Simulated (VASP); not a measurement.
# MoS2 in VASP: a series of runs

Runs on MoS2. Level: PBE. Tasks: single point.

Everything below comes from runs of VASP 6.6.1. Logs are shortened: lines on timing, memory, paths and dates and some standing lists are left out, and cuts for length are marked.

## 1. The cell of the first run

The cell holds a slab with vacuum, 3 atoms: a = 3.120 Å, b = 3.120 Å, c = 30.573 Å, α = 90.00°, β = 90.00°, γ = 120.00°.

## 2. Single point, PBE (strain -2.0%)

File INCAR:

```
SYSTEM = MoS2
PREC = Accurate ; ENCUT = 400
EDIFF = 1E-6 ; ISMEAR = -1
SIGMA = 0.02 ; LREAL = .FALSE.
LASPH = .TRUE. ; NELM = 120
ALGO = Normal ; ISIF = 2
LWAVE = .FALSE. ; LCHARG = .TRUE.
LDIPOL = .TRUE. ; IDIPOL = 3
DIPOL = 0.5 0.5 0.294 ; GGA = PE
LELF = .TRUE. ; LVHAR = .TRUE.
LVACPOTAV = .TRUE. ; NBANDS = 20
GGA_COMPAT = .FALSE. ; NELMDL = -8
```

File KPOINTS:

```
regular mesh
0
G
  12 12 1
  0 0 0
```

File POSCAR:

```
MoS2
1.0
    3.1201925146      0.0000000000      0.0000000000
   -1.5600962573      2.7021659823      0.0000000000
    0.0000000000      0.0000000000     30.5725179208
Mo S
1 2
Direct
    0.3333333333      0.6666666667      0.2943820337
    0.6666666667      0.3333333333      0.3458407390
    0.6666666667      0.3333333333      0.2429233284
```

Potentials or basis: VASP PAW PBE potentials, release 64 (Mo_sv, S).

On the command line:

```sh
$ cat potpaw_PBE.64/Mo_sv/POTCAR potpaw_PBE.64/S/POTCAR > POTCAR
$ mpirun -np 1 vasp_std > vasp.out
```

OUTCAR:

```text
SYSTEM = MoS2
   PREC = Accurate
   ENCUT = 400
   EDIFF = 1E-6
   ISMEAR = -1
   LREAL = .FALSE.
   LASPH = .TRUE.
   NELM = 120
   ISIF = 2
   GGA = PE
   NELMDL = -8

 ion  position               nearest neighbor table
   1  0.333  0.667  0.294-   2 2.39   3 2.39   2 2.39   3 2.39   2 2.39   3 2.39
   2  0.667  0.333  0.346-   1 2.39   1 2.39   1 2.39
   3  0.667  0.333  0.243-   1 2.39   1 2.39   1 2.39

  LATTYP: Found a hexagonal cell.
 ALAT       =     3.1201925146
 C/A-ratio  =     9.7982793618

  Lattice vectors:

 A1 = (   3.1201925146,   0.0000000000,   0.0000000000)
 A2 = (  -1.5600962573,   2.7021659823,   0.0000000000)
 A3 = (   0.0000000000,   0.0000000000,  30.5725179208)

Analysis of symmetry for initial positions (statically):
=====================================================================
 Subroutine PRICEL returns:
 Original cell was already a primitive cell.

 Routine SETGRP: Setting up the symmetry group for a
 hexagonal supercell.

 Subroutine GETGRP returns: Found 12 space group operations
 (whereof  6 operations were pure point group operations)
 out of a pool of 24 trial point group operations.

The static configuration has the point symmetry C_3v.
 The point group associated with its full space group is D_3h.

Analysis of symmetry for dynamics (positions and initial velocities):
=====================================================================
 Subroutine PRICEL returns:
 Original cell was already a primitive cell.

 Routine SETGRP: Setting up the symmetry group for a
 hexagonal supercell.

 Subroutine GETGRP returns: Found 12 space group operations
 (whereof  6 operations were pure point group operations)
 out of a pool of 24 trial point group operations.

The dynamic configuration has the point symmetry C_3v.
 The point group associated with its full space group is D_3h.

 Subroutine INISYM returns: Found 12 space group operations
 (whereof  6 operations are pure point group operations),
 and found     1 'primitive' translations

----------------------------------------------------------------------------------------

                                     Primitive cell

  volume of cell :     257.7654

  direct lattice vectors                    reciprocal lattice vectors
     3.120192515  0.000000000  0.000000000     0.320493045  0.185036746  0.000000000
    -1.560096257  2.702165982  0.000000000     0.000000000  0.370073492  0.000000000
     0.000000000  0.000000000 30.572517921     0.000000000  0.000000000  0.032709115

  length of vectors
     3.120192515  3.120192515 30.572517921     0.370073492  0.370073492  0.032709115

  position of ions in fractional coordinates (direct lattice)
     0.333333333  0.666666667  0.294382034
     0.666666667  0.333333333  0.345840739
     0.666666667  0.333333333  0.242923328

  ion indices of the primitive-cell ions
   primitive index   ion index
                 1           1
                 2           2
                 3           3

----------------------------------------------------------------------------------------

 KPOINTS: regular mesh

Automatic generation of k-mesh.
 Grid dimensions read from file:
 generate k-points for:   12   12    1

 Generating k-lattice:

  Cartesian coordinates                     Fractional coordinates (reciprocal lattice)
     0.026707754  0.015419729  0.000000000     0.083333333  0.000000000  0.000000000
     0.000000000  0.030839458  0.000000000     0.000000000  0.083333333  0.000000000
     0.000000000  0.000000000  0.032709115     0.000000000  0.000000000  1.000000000

  Length of vectors
     0.030839458  0.030839458  0.032709115

  Shift w.r.t. Gamma in fractional coordinates (k-lattice)
     0.000000000  0.000000000  0.000000000

 Subroutine IBZKPT returns following result:
 ===========================================

 Found     19 irreducible k-points:

 Following reciprocal coordinates:
            Coordinates               Weight
  0.000000  0.000000  0.000000      1.000000
  0.083333  0.000000  0.000000      6.000000
  0.166667 -0.000000  0.000000      6.000000
  0.250000 -0.000000  0.000000      6.000000
  0.333333 -0.000000  0.000000      6.000000
  0.416667 -0.000000  0.000000      6.000000
[... 11 lines left out ...]
  0.333333  0.250000  0.000000     12.000000
  0.333333  0.333333  0.000000      2.000000
   k-points           NKPTS =     19   k-points in BZ     NKDIM =     19   number of bands    NBANDS=     20
   number of dos      NEDOS =    301   number of ions     NIONS =      3
   total plane-waves  NPLWV =  80000
   dimension x,y,z NGX =    20 NGY =   20 NGZ =  200
   dimension x,y,z NGXF=    40 NGYF=   40 NGZF=  400
   ions per type =               1   2
   NGX,Y,Z   is equivalent  to a cutoff of  10.66, 10.66, 10.88 a.u.
   NGXF,Y,Z  is equivalent  to a cutoff of  21.31, 21.31, 21.75 a.u.
 SYSTEM =  MoS2
   PREC   = accura    normal or accurate (medium, high low for compatibility)
   ISTART =      0    job   : 0-new  1-cont  2-samecut
   ICHARG =      2    charge: 1-file 2-atom 10-const
   ISPIN  =      1    spin polarized calculation?
   LNONCOLLINEAR =      F non collinear calculations
   LSORBIT =      F    spin-orbit coupling
   LASPH  =      T    aspherical Exc in radial PAW
   ENCUT  =  400.0 eV  29.40 Ry    5.42 a.u.   5.09  5.09 49.86*2*pi/ulx,y,z
   NELM   =    120;   NELMIN=  2; NELMDL= -8     # of ELM steps
   EDIFF  = 0.1E-05   stopping-criterion for ELM
   LREAL  =      F    real-space projection
   EDIFFG = 0.1E-04   stopping-criterion for IOM
   NSW    =      0    number of steps for IOM
   IBRION =     -1    ionic relax: 0-MD 1-quasi-New 2-CG
   NFREE  =      0    steps in history (QN), initial steepest desc. (CG)
   ISIF   =      2    stress and relaxation
   ISYM   =      2    0-nonsym 1-usesym 2-fastsym
   POTIM  = 0.5000    time-step for ionic-motion
   TEBEG  =    0.0;   TEEND  =   0.0 temperature during run
   PSTRESS=    0.0 pullay stress
   NELECT =      26.0000    total number of electrons
   NUPDOWN=      -1.0000    fix difference up-down
   EMIN   =  10.00;   EMAX   =-10.00  energy-range for DOS
   EFERMI =   0.00;   METHOD = LEGACY
   ISMEAR =    -1;   SIGMA  =   0.02  broadening in eV -4-tet -1-fermi 0-gaus
   EFERMI_NEDOS =   21; number of points for ismear=-14 and -15
   IALGO  =     38    algorithm
   IMIX   =      4    mixing-type and parameters
     AMIX     =   0.40;   BMIX     =  1.00
     AMIX_MAG =   1.60;   BMIX_MAG =  1.00
  volume/ion in A,a.u.               =      85.92       579.83
  Fermi-wavevector in a.u.,A,eV,Ry     =   0.762063  1.440091  7.901455  0.580741
  Thomas-Fermi vector in A             =   1.861442
   LORBIT       =      0    0 simple, 1 ext, 2 COOP (PROOUT), +10 PAW based schemes
   GGA     = PE    functional components
   LHFCALC =     F    Hartree Fock is set to
   AEXX    =    0.0000 exact exchange contribution
   IVDW    =     0    specifies the selected vdW correction
   LEPSILON=     F    determine dielectric tensor
   LRPA    =     F    only Hartree local field effects (RPA)
 non-spin polarized calculation
  energy-cutoff  :      400.00
  volume of cell :      257.77
 maximum number of plane-waves:      4711
   NGX = 11   NGY = 11   NGZ = 99

 dipolmoment           0.000000      0.000000     -0.000026 electrons x Angstroem

 number of electron      26.0000002 magnetization

 dipolmoment           0.000000      0.000000      0.000008 electrons x Angstroem

 Free energy of the ion-electron system (eV)
  ---------------------------------------------------
  ext. energy  EPLUGINS =         0.00000000
  ---------------------------------------------------
  free energy    TOTEN  =       -21.80862600 eV

  energy without entropy =      -21.80862600  energy(sigma->0) =      -21.80862600

 E-fermi :  -2.6574     XC(G=0):  -2.5829

 val. band max:       -3.2153205038   @ k =   0.3333   0.3333   0.0000
 cond. band min:      -1.3235654947   @ k =   0.1667   0.1667   0.0000
 fundamental gap:      1.8917550091
 Fermi energy:        -2.6573734211

 k-point     1 :       0.0000    0.0000    0.0000
  band No.  band energies     occupation
      1     -64.0209      2.00000
      2     -38.2091      2.00000
      3     -37.9275      2.00000
      4     -37.9275      2.00000
      5     -17.5010      2.00000
      6     -16.1946      2.00000
[... 12 lines left out ...]
     19       2.2648      0.00000
     20       2.6665      0.00000

 k-point     2 :       0.0833    0.0000    0.0000
  band No.  band energies     occupation
      1     -64.0176      2.00000
      2     -38.2030      2.00000
      3     -37.9586      2.00000
      4     -37.9345      2.00000
      5     -17.3897      2.00000
      6     -16.1472      2.00000
[... 12 lines left out ...]
     19       2.4073      0.00000
     20       2.8145      0.00000

 k-point     3 :       0.1667   -0.0000    0.0000
  band No.  band energies     occupation
      1     -64.0088      2.00000
      2     -38.1861      2.00000
      3     -38.0435      2.00000
      4     -37.9538      2.00000
      5     -17.0726      2.00000
      6     -16.0124      2.00000
[... 12 lines left out ...]
     19       2.8236      0.00000
     20       3.2432      0.00000

 k-point     4 :       0.2500   -0.0000    0.0000
  band No.  band energies     occupation
      1     -63.9966      2.00000
      2     -38.1629      2.00000
      3     -38.1577      2.00000
      4     -37.9800      2.00000
      5     -16.6006      2.00000
      6     -15.8134      2.00000
[... 314 lines left out ...]
 k-point    18 :       0.3333    0.2500    0.0000
  band No.  band energies     occupation
      1     -63.9677      2.00000
      2     -38.3024      2.00000
      3     -38.1644      2.00000
      4     -38.1079      2.00000
      5     -15.2143      2.00000
      6     -15.2053      2.00000
[... 12 lines left out ...]
     19       5.1037      0.00000
     20       6.1371      0.00000

 k-point    19 :       0.3333    0.3333    0.0000
  band No.  band energies     occupation
      1     -63.9661      2.00000
      2     -38.2676      2.00000
      3     -38.2182      2.00000
      4     -38.1047      2.00000
      5     -15.1574      2.00000
      6     -15.1247      2.00000
[... 12 lines left out ...]
     19       4.3997      0.00000
     20       6.4478      0.00000

------------------------ aborting loop because EDIFF is reached ----------------------------------------

  FORCE on cell =-STRESS in cart. coord.  units (eV):
  Direction    XX          YY          ZZ          XY          YZ          ZX
  --------------------------------------------------------------------------------------
  -------------------------------------------------------------------------------------
  Total        2.0099770      2.0099770      0.5351095      0.0000000     -0.0000000      0.0000000
  in kB       12.4932964     12.4932964      3.3260487      0.0000000     -0.0000000      0.0000000
  external PRESSURE =       9.4375472 kB  Pullay stress =       0.0000000 kB

 VOLUME and BASIS-vectors are now :
 -----------------------------------------------------------------------------
  energy-cutoff  :      400.00
  volume of cell :      257.77
      direct lattice vectors                 reciprocal lattice vectors
     3.120192515  0.000000000  0.000000000     0.320493045  0.185036746  0.000000000
    -1.560096257  2.702165982  0.000000000     0.000000000  0.370073492  0.000000000
     0.000000000  0.000000000 30.572517921     0.000000000  0.000000000  0.032709115

 POSITION                                       TOTAL-FORCE (eV/Angst)
 -----------------------------------------------------------------------------------
     -0.00000      1.80144      9.00000        -0.000000      0.000000      0.000000
      1.56010      0.90072     10.57322         0.000000     -0.000000      0.210121
      1.56010      0.90072      7.42678         0.000000     -0.000000     -0.210121
 -----------------------------------------------------------------------------------
    total drift:                                0.000001     -0.000001      0.000036

  FREE ENERGIE OF THE ION-ELECTRON SYSTEM (eV)
  ---------------------------------------------------
  free  energy   TOTEN  =       -21.8086259952 eV

  energy  without entropy=      -21.8086259952  energy(sigma->0) =      -21.80862600

 vacuum level on the upper side and lower side of the slab         2.634         2.634
```

Wall time 1.7 min (1 thread of Intel Xeon 8481C, shared host); peak memory 0.29 GiB.

Results:

| Property | Result |
| --- | --- |
| Free energy | -21.8086 eV |
| Largest force | 0.210 eV/Å |
| Band gap on the k mesh | 1.89 eV (least direct gap 1.90 eV) |

Forces on the atoms (eV/Å):
```
Mo   0.000  0.000  0.000
S    0.000  0.000  0.210
S    0.000  0.000 -0.210
```

Levels at points of the mesh, in eV from the valence-band top:
| k point | band 11 | band 12 | band 13 | band 14 | band 15 | band 16 |
| --- | --- | --- | --- | --- | --- | --- |
| (0.00, 0.00, 0.00) | -1.40 | -1.40 | -0.21 | 2.92 | 2.92 | 3.14 |
| (0.50, 0.00, 0.00) | -2.05 | -0.84 | -0.68 | 2.47 | 2.94 | 3.96 |

Caveat: the cell differs from its parent crystal (strain -2.0%).

## 3. Single point, PBE (strain -4.0%)

File INCAR:

```
PREC = Accurate
ENCUT = 400
EDIFF = 1E-6
ISMEAR = -1
SIGMA = 0.02
LREAL = False
LASPH = True
NELM = 120
ALGO = Normal
ISIF = 2
LWAVE = False
LCHARG = False
LDIPOL = True
IDIPOL = 3
DIPOL = 0.5 0.5 0.294
GGA = PE
NBANDS = 20
GGA_COMPAT = False
NELMDL = -8
```

File KPOINTS:

```
regular mesh
0
Gamma
  12 12 1
```

File POSCAR:

```
MoS2
1.0
    3.0565151163      0.0000000000      0.0000000000
   -1.5282575581      2.6470197378      0.0000000000
    0.0000000000      0.0000000000     30.5725179208
Mo S
1 2
Direct
    0.3333333333      0.6666666667      0.2943820337
    0.6666666667      0.3333333333      0.3465724387
    0.6666666667      0.3333333333      0.2421916287
```

Potentials or basis: VASP PAW PBE potentials, release 64 (Mo_sv, S).

On the command line:

```sh
$ cat potpaw_PBE.64/Mo_sv/POTCAR potpaw_PBE.64/S/POTCAR > POTCAR
$ mpirun -np 1 vasp_std > vasp.out
```

Wall time 2.1 min (1 thread of Intel Xeon 8481C, shared host); peak memory 0.29 GiB.

The run converged. Its results:

* Free energy: -21.6887 eV
* Largest force: 0.227 eV/Å
* Band gap on the k mesh: 1.77 eV (least direct gap 2.17 eV)

Forces in eV/Å, atoms in the order of the input:
```
Mo   0.000  0.000  0.000
S    0.000  0.000  0.227
S    0.000  0.000 -0.227
```

Levels at points of the mesh, in eV from the valence-band top:
| k point | band 11 | band 12 | band 13 | band 14 | band 15 | band 16 |
| --- | --- | --- | --- | --- | --- | --- |
| (0.00, 0.00, 0.00) | -1.23 | -1.23 | -0.50 | 3.08 | 3.08 | 3.24 |
| (0.50, 0.00, 0.00) | -2.26 | -0.75 | -0.67 | 2.72 | 3.07 | 3.97 |

Caveat: the cell differs from its parent crystal (strain -4.0%).

## 4. Single point, PBE (strain +2.0%)

File INCAR:

```
SYSTEM = MoS2
PREC = Accurate ; ENCUT = 400
EDIFF = 1E-6 ; ISMEAR = -1
SIGMA = 0.02 ; LREAL = .False.
LASPH = .True. ; NELM = 120
ALGO = Normal ; ISIF = 2
LWAVE = .False. ; LCHARG = .False.
LDIPOL = .True. ; IDIPOL = 3
DIPOL = 0.5 0.5 0.294 ; GGA = PE
NBANDS = 20 ; GGA_COMPAT = .False.
NELMDL = -8
```

File KPOINTS:

```
Automatic mesh
0
Gamma
  12 12 1
  0 0 0
```

File POSCAR:

```
MoS2
1.0
    3.2475473111      0.0000000000      0.0000000000
   -1.6237736555      2.8124584714      0.0000000000
    0.0000000000      0.0000000000     30.5725179208
Mo S
1 2
Direct
    0.3333333333      0.6666666667      0.2943820337
    0.6666666667      0.3333333333      0.3445158228
    0.6666666667      0.3333333333      0.2442482446
```

On the command line:

```sh
$ cat potpaw_PBE.64/Mo_sv/POTCAR potpaw_PBE.64/S/POTCAR > POTCAR
$ mpirun -np 1 vasp_std > vasp.out
```

It took 90 s on 1 thread of Intel Xeon 8481C, shared host; peak memory 0.33 GiB.

It converged, with:

| Property | Result |
| --- | --- |
| Free energy | -21.8141 eV |
| Largest force | 0.175 eV/Å |
| Band gap on the k mesh | 1.16 eV (least direct gap 1.46 eV) |

Forces on the atoms (eV/Å):
```
Mo   0.000  0.000  0.000
S    0.000  0.000  0.175
S    0.000  0.000 -0.175
```

Levels at points of the mesh, in eV from the valence-band top:
```tsv
k point	band 11	band 12	band 13	band 14	band 15	band 16
(0.00, 0.00, 0.00)	-1.90	-1.76	0.00	2.39	2.39	2.71
(0.50, 0.00, 0.00)	-1.91	-1.40	-0.81	1.79	2.30	3.59
```

Caveat: the cell differs from its parent crystal (strain +2.0%).

## 5. Single point, PBE (strain +1.0%)

File INCAR:

```
ALGO = Normal
DIPOL = 0.5 0.5 0.294
EDIFF = 1E-6
ENCUT = 400
GGA = PE
GGA_COMPAT = False
IDIPOL = 3
ISIF = 2
ISMEAR = -1
LASPH = True
LCHARG = False
LDIPOL = True
LREAL = False
LWAVE = False
NBANDS = 20
NELM = 120
NELMDL = -8
PREC = Accurate
SIGMA = 0.02
```

File KPOINTS:

```
k-points
0
Gamma
  12 12 1
```

File POSCAR:

```
MoS2
1.0
    3.2157086120      0.0000000000      0.0000000000
   -1.6078543060      2.7848853491      0.0000000000
    0.0000000000      0.0000000000     30.5725179208
Mo S
1 2
Direct
    0.3333333333      0.6666666667      0.2943820337
    0.6666666667      0.3333333333      0.3448314893
    0.6666666667      0.3333333333      0.2439325781
```

On the command line:

```sh
$ cat potpaw_PBE.64/Mo_sv/POTCAR potpaw_PBE.64/S/POTCAR > POTCAR
$ mpirun -np 1 vasp_std > vasp.out
```

Wall time 1.8 min (1 thread of Intel Xeon 8481C, shared host); peak memory 0.33 GiB.

It converged, with:

```yaml
Free_energy: -21.8393 eV
Largest_force: 0.183 eV/Å
Band_gap_on_the_k_mesh: 1.37 eV (least direct gap 1.56 eV)
```

Forces in eV/Å, atoms in the order of the input:
```
Mo   0.000  0.000  0.000
S    0.000  0.000  0.183
S    0.000  0.000 -0.183
```

Levels at points of the mesh, in eV from the valence-band top:
| k point | band 10 | band 11 | band 12 | band 13 | band 14 | band 15 | band 16 | band 17 |
| --- | --- | --- | --- | --- | --- | --- | --- | --- |
| (0.00, 0.00, 0.00) | -1.77 | -1.74 | -1.74 | 0.00 | 2.56 | 2.56 | 2.85 | 2.85 |
| (0.50, 0.00, 0.00) | -3.35 | -1.90 | -1.23 | -0.74 | 1.99 | 2.51 | 3.73 | 4.16 |

Caveat: the cell differs from its parent crystal (strain +1.0%).

(Continued in part 2 of 2.)
